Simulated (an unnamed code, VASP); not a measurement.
## Two plane-wave programs on MnS

INCAR

```
SYSTEM = MnS
ALGO     = Normal         ! electronic algorithm
EDIFF    = 1E-6           ! SCF threshold, eV
EDIFFG   = -0.005         ! ionic threshold
ENCUT    = 600            ! plane-wave cutoff, eV
GGA      = CA             ! functional
IBRION   = 2              ! ionic algorithm
ISIF     = 3              ! what is computed and relaxed
ISMEAR   = 0              ! smearing method
ISPIN    = 2              ! spin polarisation
LASPH    = .TRUE.         ! aspherical terms in the spheres
LCHARG   = .FALSE.        ! write CHGCAR
LMAXMIX  = 4              ! l up to which the mixer works
LORBIT   = 11             ! projections on sites
LREAL    = .FALSE.        ! projectors in reciprocal space
LWAVE    = .FALSE.        ! write WAVECAR
MAGMOM   = 4.42 0.14      ! initial moments
NELM     = 150            ! most SCF steps
NSW      = 70             ! ionic steps
PREC     = Accurate       ! precision mode
SIGMA    = 0.1            ! smearing width, eV
```

KPOINTS

```
k-points
0
G
  14 14 14
  0 0 0
```

Contents of POSCAR:

```
MnS
1.0
    0.0000000000      2.5476020649      2.5476020649
    2.5476020649      0.0000000000      2.5476020649
    2.5476020649      2.5476020649      0.0000000000
Mn S
1 1
Direct
    0.0000000000      0.0000000000      0.0000000000
    0.5000000000      0.5000000000      0.5000000000
```

Input for the unnamed code:

```yaml
crystal:
  lattice:
    - [0.0, 2.5476020649, 2.5476020649]
    - [2.5476020649, 0.0, 2.5476020649]
    - [2.5476020649, 2.5476020649, 0.0]
  atoms:
    - { symbol: Mn, position: [0.0, 0.0, 0.0], spin: 4.42 }
    - { symbol: S, position: [0.5, 0.5, 0.5], spin: 0.14 }
basis:
  ecutwfc: 420
kpoints:
  mp_grid: { grid: [14, 14, 14] }
hamiltonian:
  xc: lda
scf:
  occupations: { method: gaussian, width: 0.1 }
output:
  forces: true
  stress: true
  eigenvalues: true
  populations: true
magnetization:
  spin_polarized: true
relax:
  adjacent_minimum: "off"
  f_tol: 0.005
  max_steps: 50
  cell: { stress_tol: 0.05 }
```

Alike in both runs: task relaxation of cell and atoms; functional LDA; k mesh 14 × 14 × 14; occupations gaussian, width 0.1 eV; collinear spin.

|  | VASP | unnamed code |
| --- | --- | --- |
| version | VASP 6.6.1 | unnamed code |
| potentials or method | VASP PAW LDA potentials, release 64 (Mn_pv, S) | scalar-relativistic, plane waves, PAW |
| plane-wave cutoff (eV) | 600 | 420 |
| valence electrons in the cell | 19 | 21 |

```tsv
	VASP	unnamed code	unnamed code less VASP
gap on the k mesh at the Fermi level, each at its own relaxed structure (eV)	none	none	-
net moment per atom (μB)	1.70	1.77	+0.078
size of the moment on the site where the two differ most (μB)	0.05	0.08	+0.038
relaxed volume (Å³/atom)	13.58	13.77	+0.185
relaxed length of the cell vector where the two differ most in proportion (Å)	3.374	3.390	+0.0153
```

LDA's correlation is that of Perdew and Zunger in VASP and of Perdew and Wang (1992) in the unnamed code. Site moments also hang on the region over which each program counts them. A gap of «none» marks a metal or a gap that the smearing closes. VASP's potentials hold 19 valence electrons a cell and the unnamed code's 21, so a difference there can come from the potentials and not from the codes.

Noted on VASP's run: the volume moved by over 15 %.

How long it took:

|  | unnamed code | VASP |
| --- | --- | --- |
| wall time | 49 s | not given |
| run on | 1 thread | 1 core |
| processor | Arm Neoverse V1 | Intel Xeon Platinum 8259CL (Skylake/Cascade Lake) |
| launch command | `dft run input.yaml --threads 1 --pin off --max-ram 2560MiB --backend cpu --events-out ev --progress --plain --runs-dir out` | `mpirun -np 1 vasp_std > vasp.out` |

Each run was timed once on a host shared with other jobs, which can slow it. The unnamed code's time covers its whole relaxation, of 7 steps. The unnamed code was a development build.
